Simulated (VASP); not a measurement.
Li2RuN2:

```
Li Ru N
1.0
     3.16423    0.00000    0.00000
    -1.58212    2.74031    0.00000
     0.00000    0.00000    5.21145
Li Ru N
2 1 2
Direct
  0.66667 0.33333 0.36018
  0.33333 0.66667 0.63982
  0.00000 0.00000 0.00000
  0.66667 0.33333 0.78699
  0.33333 0.66667 0.21301
```

| Item | Value |
| --- | --- |
| Program | VASP 6.6.1 |
| Task | relaxation of cell and atoms |
| Functional | LDA |
| Potentials or basis | VASP PAW LDA potentials, release 64 (Li_sv, Ru_pv, N) |
| Cutoff | 600 eV |
| k mesh | 8 × 8 × 4 |
| Occupations | methfessel-paxton, width 0.15 eV |
| Spin | no spin polarisation |

At the start: pressure -13.9 GPa; volume 9.04 Å³/atom.

**Question.** How do energy, volume and symmetry change on relaxing?

**Answer.** Over 10 steps the energy falls by 30.5 meV/atom and the volume is 8.36 Å³/atom (-7.5 %); space group P-3m1 (No. 164, to 0.1 Å) before and after.

The path:
| step | energy change (eV) | largest force (eV/Å) | pressure (GPa) | volume (Å³) |
| --- | --- | --- | --- | --- |
| 1 | 0.0000 | 0.5732 | -13.92 | 45.19 |
| 2 | -0.0539 | 0.9822 | 13.03 | 40.24 |
| 3 | -0.1461 | 0.2175 | -0.52 | 42.31 |
| 4 | -0.1460 | 0.2369 | -0.21 | 42.25 |
| 5 | -0.1498 | 0.1324 | -0.04 | 42.07 |
| 6 | -0.1515 | 0.0976 | 0.17 | 41.85 |
| 7 | -0.1523 | 0.0533 | -0.26 | 41.88 |
| 8 | -0.1524 | 0.0380 | -0.56 | 41.90 |
| 9 | -0.1527 | 0.0131 | 0.12 | 41.75 |
| 10 | -0.1527 | 0.0021 | -0.02 | 41.78 |

Final structure:
```
Li Ru N
1.0
     3.07827    0.00000    0.00000
    -1.53914    2.66586    0.00000
     0.00000    0.00000    5.09157
Li Ru N
2 1 2
Direct
  0.66667 0.33333 0.36209
  0.33333 0.66667 0.63791
  0.00000 0.00000 0.00000
  0.66667 0.33333 0.78516
  0.33333 0.66667 0.21484
```

Caveat: the cutoff is under 1.25 times the usual one of these potentials, so pressure, stress and relaxed cells hold a basis-set (Pulay) error.

The LDA cell relaxation behind this (5 atoms in its input) took 3 min of wall time on one MPI rank of AMD EPYC 7R13 (Zen 3). The command was `mpirun -np 1 vasp_std > vasp.out`. The host was shared, so the time is rough.
